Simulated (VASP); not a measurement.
AlB3P4: relaxation of cell and atoms with PBE

AlB3P4:

```
CELL_PARAMETERS angstrom
4.79768 0.00000 0.00000
0.00000 4.79768 0.00000
0.00000 0.00000 4.79768
ATOMIC_POSITIONS crystal
Al 0.00000 0.00000 0.00000
B 0.00000 0.50000 0.50000
B 0.50000 0.50000 0.00000
B 0.50000 0.00000 0.50000
P 0.25268 0.74732 0.74732
P 0.74732 0.74732 0.25268
P 0.74732 0.25268 0.74732
P 0.25268 0.25268 0.25268
```

The cell was generated, and may not be a known phase.

```
Program                : VASP 6.6.1
Task                   : relaxation of cell and atoms
Functional             : PBE
Potentials or basis    : VASP PAW PBE potentials, release 64 (Al, B, P)
Cutoff                 : 500 eV
k mesh                 : 4 × 4 × 4
Occupations            : gaussian, width 0.2 eV
Spin                   : no spin polarisation
Dipole correction      : no
Further INCAR settings : ALGO = Normal; EDIFF = 1e-07; IBRION = 2; EDIFFG = -0.08; NSW = 36; ISIF = 3
```

```yaml
Relaxed_volume: 13.94 Å³/atom
Relaxed_cell: a = 4.814 Å, b = 4.814 Å, c = 4.814 Å, α = 90.00°, β = 90.00°, γ = 90.00°
Space_group_after_relaxing_to_0.1_Å: P-43m (No. 215)
Energy_gained_by_relaxing: 142.4 meV/atom
Ionic_steps: 6
Pressure_after_relaxing: 0.0 GPa
Largest_force_after_relaxing: 0.004 eV/Å
Band_gap_on_the_k_mesh: 0.96 eV
```

Forces on the atoms (eV/Å):
```
Al   0.000  0.000  0.000
B    0.000  0.000  0.000
B    0.000  0.000  0.000
B    0.000  0.000  0.000
P    0.003 -0.003 -0.003
P   -0.003 -0.003  0.003
P   -0.003  0.003 -0.003
P    0.003  0.003  0.003
```

The path:
| step | energy change (eV) | largest force (eV/Å) | pressure (GPa) | volume (Å³) |
| --- | --- | --- | --- | --- |
| 1 | 0.0000 | 4.4606 | 5.55 | 110.43 |
| 2 | -0.5611 | 2.2278 | -7.38 | 118.26 |
| 3 | -1.1015 | 0.1431 | -3.43 | 114.79 |
| 4 | -1.1016 | 0.2151 | -3.30 | 114.70 |
| 5 | -1.1346 | 0.0735 | 1.27 | 110.44 |
| 6 | -1.1394 | 0.0045 | 0.01 | 111.54 |

Final structure:
```yaml
crystal:
  lattice:
    - [4.81363, 0.00000, 0.00000]
    - [0.00000, 4.81363, 0.00000]
    - [0.00000, 0.00000, 4.81363]
  atoms:
    - { symbol: Al, position: [0.00000, 0.00000, 0.00000] }
    - { symbol: B, position: [0.00000, 0.50000, 0.50000] }
    - { symbol: B, position: [0.50000, 0.50000, 0.00000] }
    - { symbol: B, position: [0.50000, 0.00000, 0.50000] }
    - { symbol: P, position: [0.26840, 0.73160, 0.73160] }
    - { symbol: P, position: [0.73160, 0.73160, 0.26840] }
    - { symbol: P, position: [0.73160, 0.26840, 0.73160] }
    - { symbol: P, position: [0.26840, 0.26840, 0.26840] }
```

Levels at points of the mesh, in eV from the valence-band top:
```tsv
k point	band 12	band 13	band 14	band 15	band 16	band 17	band 18	band 19	band 20	band 21
(0.00, 0.00, 0.00)	-3.78	-3.78	0.00	0.00	0.00	0.96	1.12	1.12	1.12	1.36
(0.50, 0.00, 0.00)	-3.34	-3.13	-3.13	-1.70	-1.70	1.43	1.73	3.42	4.46	4.96
(0.50, 0.50, 0.00)	-4.13	-2.85	-2.05	-1.23	-1.23	2.94	2.94	3.29	3.73	5.26
(0.50, 0.50, 0.50)	-1.95	-1.95	-0.89	-0.89	-0.89	2.23	2.23	2.23	3.96	4.16
```

Wall time 2.1 min on 1 thread of Intel Xeon 8481C (shared host), peak memory 0.21 GiB.

A k mesh can miss the band edges.
